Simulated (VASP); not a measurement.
KI, 2 atoms in the cell. Symmetry: Fm-3m, No. 225, cubic system. Conventional cell: a = 6.561 Å, b = 6.561 Å, c = 6.561 Å, α = 90.00°, β = 90.00°, γ = 90.00°. Within 4.3 Å of K (site symmetry m-3m) lie 6 I at 3.28 Å. I (site symmetry m-3m) has 6 K at 3.28 Å within 4.3 Å.  This cell differs from its parent crystal: Br replaced by I, lengths x 1.035, strained.

| Item | Value |
| --- | --- |
| Program | VASP 6.6.1 |
| Task | single point |
| Functional | PBE |
| Potentials or basis | VASP PAW PBE potentials, release 64 (K_sv, I) |
| Cutoff | 500 eV |
| k mesh | 6 × 6 × 6 |
| Occupations | gaussian, width 0.02 eV |
| Spin | no spin polarisation |
| Dipole correction | no |
| Further INCAR settings | ALGO = Normal; EDIFF = 1e-06; NBANDS = 15 |

Potentials or basis: VASP PAW PBE potentials, release 64 (K_sv, I).

The run is started by

```sh
$ cat potpaw_PBE.64/K_sv/POTCAR potpaw_PBE.64/I/POTCAR > POTCAR
$ mpirun -np 1 vasp_std > vasp.out
```

Hardware: 1 thread of Intel Xeon 8259CL, with other jobs on the host.

Task: How long does it take, and how much memory?

Result: Run time: 28 s on 1 thread of Intel Xeon 8259CL, on a shared host, peak memory 0.21 GiB. Counts: scf iterations 12, k points 16.
